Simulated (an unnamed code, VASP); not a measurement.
**Two plane-wave programs on GaN**

```
Ga N
1.0
     0.00000    2.06634    2.06634
     2.06634    0.00000    2.06634
     2.06634    2.06634    0.00000
Ga N
1 1
Cartesian
  0.0000 0.0000 0.0000
  2.0663 2.0663 2.0663
```

Change from the starting cell: hydrostatic strain -2.0%.

Alike in both runs: task single point; functional HSE06; k mesh 8 × 8 × 8; no spin polarisation.

```csv
,VASP,unnamed code
version,VASP 6.6.1,unnamed code
potentials or method,"VASP PAW PBE potentials, release 64 (Ga_d, N)","plane waves, PAW"
plane-wave cutoff (eV),520,420
occupations,"gaussian, width 0.01 eV",fixed
valence electrons in the cell,18,18
```

The unnamed code gave:

* gap on the k mesh at the Fermi level (eV): 2.40
* pressure (GPa): 15.5

**Question.** Estimate VASP's values.

**Answer.** gap on the k mesh at the Fermi level (eV): 2.39; pressure (GPa): 16.7.

The unnamed code's warnings: stress exchange threshold loose, stress scf threshold loose.

Cost of the runs:

|  | VASP | unnamed code |
| --- | --- | --- |
| wall time | not given | 29 s |
| run on | 4 cores (one MPI rank each) | 2 threads |
| processor | virtual AMD Turin | AMD EPYC 7R13 (Zen 3) |
| GPUs | none | 1 NVIDIA H100 GPU |
| launch command | `mpirun -np 4 vasp_std > vasp.out` | not recorded |

Each time is that of a single run on a shared host, so it is rough. A time includes anything else that the run computed. The unnamed code was a development build.
